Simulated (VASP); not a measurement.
# Cd (I4/mmm) in VASP: notebook

Cd is run at these levels: PBE; tasks: single point.

All numbers are computed with VASP 6.6.1; they aren't measurements. Logs are shortened: lines on timing, memory, paths and dates and some standing lists are left out, and cuts for length are marked.

## (1) The cell of the first run

The structure is tetragonal, space group I4/mmm (No. 139). Conventional cell: a = 3.326 Å, b = 3.326 Å, c = 4.031 Å, α = 90.00°, β = 90.00°, γ = 90.00°. Cd (site symmetry 4/mmm) has 14 Cd at 3.10 to 4.03 Å within 4.1 Å.

## (2) Single point, PBE (22.30 Å³/atom)

The input, INCAR:

```
SYSTEM = Cd
PREC     = Accurate       ! precision mode
ENCUT    = 520            ! plane-wave cutoff, eV
EDIFF    = 1E-7           ! SCF threshold, eV
ISMEAR   = 0              ! smearing method
SIGMA    = 0.15           ! smearing width, eV
LREAL    = .False.        ! projectors in reciprocal space
LASPH    = .True.         ! aspherical terms in the spheres
NELM     = 60             ! most SCF steps
ALGO     = Fast           ! electronic algorithm
ISIF     = 2              ! what is computed and relaxed
LWAVE    = .False.        ! write WAVECAR
LCHARG   = .False.        ! write CHGCAR
GGA      = PE             ! functional
NBANDS   = 12             ! bands
```

The input, KPOINTS:

```
regular mesh
0
Gamma
  18 18 18
  0 0 0
```

The input, POSCAR:

```
Cd
1.0
    0.0000000000      2.3519536840      2.0153891118
    2.3519536840      0.0000000000      2.0153891118
    2.3519536840      2.3519536840      0.0000000000
Cd
1
Direct
    0.0000000000      0.0000000000      0.0000000000
```

Potentials or basis: VASP PAW PBE potentials, release 64 (Cd).

Started as:

```bash
$ cat potpaw_PBE.64/Cd/POTCAR > POTCAR
$ mpirun -np 1 vasp_std > vasp.out
```

OUTCAR:

```text
SYSTEM = Cd
   PREC = Accurate
   ENCUT = 520
   EDIFF = 1E-7
   ISMEAR = 0
   LREAL = .False.
   LASPH = .True.
   NELM = 60
   ISIF = 2
   GGA = PE

 ion  position               nearest neighbor table
   1  0.000  0.000  0.000-

  LATTYP: Found a body centered tetragonal cell.
 ALAT       =     3.3261647980
 C/A-ratio  =     1.2118396016

  Lattice vectors:

 A1 = (   0.0000000000,  -2.3519536840,  -2.0153891118)
 A2 = (   0.0000000000,   2.3519536840,  -2.0153891118)
 A3 = (   2.3519536840,   0.0000000000,   2.0153891118)

Analysis of symmetry for initial positions (statically):
=====================================================================
 Subroutine PRICEL returns:
 Original cell was already a primitive cell.

 Routine SETGRP: Setting up the symmetry group for a
 body centered tetragonal supercell.

 Subroutine GETGRP returns: Found 16 space group operations
 (whereof 16 operations were pure point group operations)
 out of a pool of 16 trial point group operations.

The static configuration has the point symmetry D_4h.

Analysis of symmetry for dynamics (positions and initial velocities):
=====================================================================
 Subroutine PRICEL returns:
 Original cell was already a primitive cell.

 Routine SETGRP: Setting up the symmetry group for a
 body centered tetragonal supercell.

 Subroutine GETGRP returns: Found 16 space group operations
 (whereof 16 operations were pure point group operations)
 out of a pool of 16 trial point group operations.

The dynamic configuration has the point symmetry D_4h.

 Subroutine INISYM returns: Found 16 space group operations
 (whereof 16 operations are pure point group operations),
 and found     1 'primitive' translations

----------------------------------------------------------------------------------------

                                     Primitive cell

  volume of cell :      22.2970

  direct lattice vectors                    reciprocal lattice vectors
     0.000000000  2.351953684  2.015389112    -0.212589220  0.212589220  0.248091050
     2.351953684  0.000000000  2.015389112     0.212589220 -0.212589220  0.248091050
     2.351953684  2.351953684  0.000000000     0.212589220  0.212589220 -0.248091050

  length of vectors
     3.097334242  3.097334242  3.326164798     0.389791639  0.389791639  0.389791639

  position of ions in fractional coordinates (direct lattice)
     0.000000000  0.000000000  0.000000000

  ion indices of the primitive-cell ions
   primitive index   ion index
                 1           1

----------------------------------------------------------------------------------------

 KPOINTS: regular mesh

Automatic generation of k-mesh.
 Grid dimensions read from file:
 generate k-points for:   18   18   18

 Generating k-lattice:

  Cartesian coordinates                     Fractional coordinates (reciprocal lattice)
    -0.011810512  0.011810512  0.013782836     0.055555556  0.000000000  0.000000000
     0.011810512 -0.011810512  0.013782836     0.000000000  0.055555556  0.000000000
     0.011810512  0.011810512 -0.013782836     0.000000000  0.000000000  0.055555556

  Length of vectors
     0.021655091  0.021655091  0.021655091

  Shift w.r.t. Gamma in fractional coordinates (k-lattice)
     0.000000000  0.000000000  0.000000000

 Subroutine IBZKPT returns following result:
 ===========================================

 Found    480 irreducible k-points:

 Following reciprocal coordinates:
            Coordinates               Weight
  0.000000  0.000000  0.000000      1.000000
  0.055556  0.000000  0.000000      8.000000
  0.111111  0.000000  0.000000      8.000000
  0.166667  0.000000  0.000000      8.000000
  0.222222  0.000000  0.000000      8.000000
  0.277778  0.000000  0.000000      8.000000
[... 16 lines left out ...]
 -0.277778  0.055556  0.000000      8.000000
 -0.222222  0.055556  0.000000      8.000000
 [... further k-points ...]
   k-points           NKPTS =    480   k-points in BZ     NKDIM =    480   number of bands    NBANDS=     12
   number of dos      NEDOS =    301   number of ions     NIONS =      1
   total plane-waves  NPLWV =  16128
   dimension x,y,z NGX =    24 NGY =   24 NGZ =   28
   dimension x,y,z NGXF=    48 NGYF=   48 NGZF=   56
   ions per type =               1
   NGX,Y,Z   is equivalent  to a cutoff of  12.88, 12.88, 13.99 a.u.
   NGXF,Y,Z  is equivalent  to a cutoff of  25.76, 25.76, 27.99 a.u.
 SYSTEM =  Cd
   PREC   = accura    normal or accurate (medium, high low for compatibility)
   ISTART =      0    job   : 0-new  1-cont  2-samecut
   ICHARG =      2    charge: 1-file 2-atom 10-const
   ISPIN  =      1    spin polarized calculation?
   LNONCOLLINEAR =      F non collinear calculations
   LSORBIT =      F    spin-orbit coupling
   LASPH  =      T    aspherical Exc in radial PAW
   ENCUT  =  520.0 eV  38.22 Ry    6.18 a.u.   5.76  5.76  6.18*2*pi/ulx,y,z
   NELM   =     60;   NELMIN=  2; NELMDL= -5     # of ELM steps
   EDIFF  = 0.1E-06   stopping-criterion for ELM
   LREAL  =      F    real-space projection
   EDIFFG = 0.1E-05   stopping-criterion for IOM
   NSW    =      0    number of steps for IOM
   IBRION =     -1    ionic relax: 0-MD 1-quasi-New 2-CG
   NFREE  =      0    steps in history (QN), initial steepest desc. (CG)
   ISIF   =      2    stress and relaxation
   ISYM   =      2    0-nonsym 1-usesym 2-fastsym
   POTIM  = 0.5000    time-step for ionic-motion
   TEBEG  =    0.0;   TEEND  =   0.0 temperature during run
   PSTRESS=    0.0 pullay stress
   NELECT =      12.0000    total number of electrons
   NUPDOWN=      -1.0000    fix difference up-down
   EMIN   =  10.00;   EMAX   =-10.00  energy-range for DOS
   EFERMI =   0.00;   METHOD = LEGACY
   ISMEAR =     0;   SIGMA  =   0.15  broadening in eV -4-tet -1-fermi 0-gaus
   EFERMI_NEDOS =   21; number of points for ismear=-14 and -15
   IALGO  =     68    algorithm
   IMIX   =      4    mixing-type and parameters
     AMIX     =   0.40;   BMIX     =  1.00
     AMIX_MAG =   1.60;   BMIX_MAG =  1.00
  volume/ion in A,a.u.               =      22.30       150.47
  Fermi-wavevector in a.u.,A,eV,Ry     =   1.331639  2.516432 24.126692  1.773262
  Thomas-Fermi vector in A             =   2.460635
   LORBIT       =      0    0 simple, 1 ext, 2 COOP (PROOUT), +10 PAW based schemes
   GGA     = PE    functional components
   LHFCALC =     F    Hartree Fock is set to
   AEXX    =    0.0000 exact exchange contribution
   IVDW    =     0    specifies the selected vdW correction
   LEPSILON=     F    determine dielectric tensor
   LRPA    =     F    only Hartree local field effects (RPA)
 non-spin polarized calculation
 RMM-DIIS sequential band-by-band and
 Gauss-broadening in eV      SIGMA  =   0.15
  energy-cutoff  :      520.00
  volume of cell :       22.30
 maximum number of plane-waves:       615
   NGX = 11   NGY = 11   NGZ = 13

 number of electron      12.0000000 magnetization

 Free energy of the ion-electron system (eV)
  ---------------------------------------------------
  ext. energy  EPLUGINS =         0.00000000
  ---------------------------------------------------
  free energy    TOTEN  =        -0.71553083 eV

  energy without entropy =       -0.71113773  energy(sigma->0) =       -0.71333428

 E-fermi :   2.7184     XC(G=0): -10.8746

 val. band max:        2.7137183918   @ k =  -0.4444   0.2222   0.1111
 cond. band min:       2.7254001593   @ k =  -0.3889   0.0000   0.2778
 fundamental gap:      0.0116817676
 Fermi energy:         2.7184200658

 k-point     1 :       0.0000    0.0000    0.0000
  band No.  band energies     occupation
      1      -6.5085      2.00000
      2      -6.5085      2.00000
      3      -6.1930      2.00000
      4      -6.1071      2.00000
      5      -5.9436      2.00000
      6      -5.8114      2.00000
      7      16.8305      0.00000
      8      17.6328      0.00000
      9      17.6508      0.00000
     10      17.6508      0.00000
     11      20.6805      0.00000
     12      21.1627      0.00000

 k-point     2 :       0.0556    0.0000    0.0000
  band No.  band energies     occupation
      1      -6.5051      2.00000
      2      -6.4960      2.00000
      3      -6.1899      2.00000
      4      -6.1087      2.00000
      5      -5.8633      2.00000
      6      -5.8181      2.00000
      7      16.2321      0.00000
      8      17.0405      0.00000
      9      17.4521      0.00000
     10      17.5668      0.00000
     11      20.7976      0.00000
     12      21.0945      0.00000

 k-point     3 :       0.1111    0.0000    0.0000
  band No.  band energies     occupation
      1      -6.5070      2.00000
      2      -6.4693      2.00000
      3      -6.1707      2.00000
      4      -6.1135      2.00000
      5      -5.8354      2.00000
      6      -5.6113      2.00000
      7      14.2644      0.00000
      8      16.7310      0.00000
      9      16.9617      0.00000
     10      17.5533      0.00000
     11      20.1008      0.00000
     12      20.4263      0.00000
[... 286 lines left out ...]
 k-point    23 :      -0.2778    0.0556    0.0000
  band No.  band energies     occupation
      1      -6.6602      2.00000
      2      -6.4814      2.00000
      3      -6.1399      2.00000
      4      -5.8912      2.00000
      5      -5.8174      2.00000
      6      -3.5405      2.00000
      7       7.6747      0.00000
      8      15.2432      0.00000
      9      15.2496      0.00000
     10      16.1671      0.00000
     11      18.1192      0.00000
     12      18.6486      0.00000

 k-point    24 :      -0.2222    0.0556    0.0000
  band No.  band energies     occupation
      1      -6.5916      2.00000
      2      -6.4465      2.00000
      3      -6.1191      2.00000
      4      -6.0311      2.00000
      5      -5.8464      2.00000
      6      -4.3457      2.00000
      7       9.6867      0.00000
      8      15.6301      0.00000
      9      16.1811      0.00000
     10      16.3450      0.00000
     11      18.3506      0.00000
     12      18.5959      0.00000

 [... further k-points ...]

------------------------ aborting loop because EDIFF is reached ----------------------------------------

  FORCE on cell =-STRESS in cart. coord.  units (eV):
  Direction    XX          YY          ZZ          XY          YZ          ZX
  --------------------------------------------------------------------------------------
  -------------------------------------------------------------------------------------
  Total        0.1303187      0.1303187      0.4608999      0.0000000      0.0000000      0.0000000
  in kB        9.3642017      9.3642017     33.1185093      0.0000000      0.0000000      0.0000000
  external PRESSURE =      17.2823042 kB  Pullay stress =       0.0000000 kB

 VOLUME and BASIS-vectors are now :
 -----------------------------------------------------------------------------
  energy-cutoff  :      520.00
  volume of cell :       22.30
      direct lattice vectors                 reciprocal lattice vectors
     0.000000000  2.351953684  2.015389112    -0.212589220  0.212589220  0.248091050
     2.351953684  0.000000000  2.015389112     0.212589220 -0.212589220  0.248091050
     2.351953684  2.351953684  0.000000000     0.212589220  0.212589220 -0.248091050

 POSITION                                       TOTAL-FORCE (eV/Angst)
 -----------------------------------------------------------------------------------
      0.00000      0.00000      0.00000         0.000000     -0.000000      0.000000
 -----------------------------------------------------------------------------------
    total drift:                               -0.000000     -0.000000      0.000000

  FREE ENERGIE OF THE ION-ELECTRON SYSTEM (eV)
  ---------------------------------------------------
  free  energy   TOTEN  =        -0.7155308319 eV

  energy  without entropy=       -0.7111377325  energy(sigma->0) =       -0.71333428
```

It took 2.8 min on 1 thread of AMD EPYC 7R13, shared host; peak memory 0.24 GiB.

What came out:

- Free energy: -0.7155 eV
- Pressure: 1.7 GPa
- Band gap on the k mesh: zero (bands 6 and 7 overlap by 3.29 eV)

Stress tensor (GPa, compression positive):
```
0.94 0.00 0.00
0.00 0.94 0.00
0.00 0.00 3.31
```

[end of part 1 of 2]

The gap in the log of VASP goes by the Fermi energy; the results here count the filled bands.